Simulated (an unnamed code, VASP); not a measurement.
**LaAl2N3 in VASP and in the unnamed code**

```
La N Al
1.0
    -1.70242    1.70242    6.30559
     1.70242   -1.70242    6.30559
     1.70242    1.70242   -6.30559
La N Al
1 3 2
Direct
  0.00000 0.00000 0.00000
  0.81646 0.81646 0.00000
  0.18354 0.18354 0.00000
  0.50000 0.50000 0.00000
  0.32840 0.32840 0.00000
  0.67160 0.67160 0.00000
```

Alike in both runs: task single point; functional PBE; k mesh 8 × 8 × 8; occupations fermi-dirac, width 0.02 eV; no spin polarisation.

|  | VASP | unnamed code |
| --- | --- | --- |
| version | VASP 6.6.1 | unnamed code |
| potentials or method | VASP PAW PBE potentials, release 64 (La, N, Al) | plane waves, PAW |
| plane-wave cutoff (eV) | 520 | 420 |
| valence electrons in the cell | 32 | 32 |

```csv
,VASP,unnamed code,unnamed code less VASP
pressure (GPa),10.8,11.1,+0.21
rms of the force components (eV/Å),0.171,0.163,-0.0076
```

Neither program's run includes spin-orbit coupling.

Time and hardware:

- unnamed code: 2.5 s of wall time on 2 threads of an Arm Neoverse V2, started by `dft run input.yaml --threads 2 --pin off --max-ram 3686MiB --backend cpu --events-out ev --progress --plain --runs-dir out`.

Each run was timed once on a shared host, so it is rough. A time includes anything else that the run computed. The unnamed code was a development build.
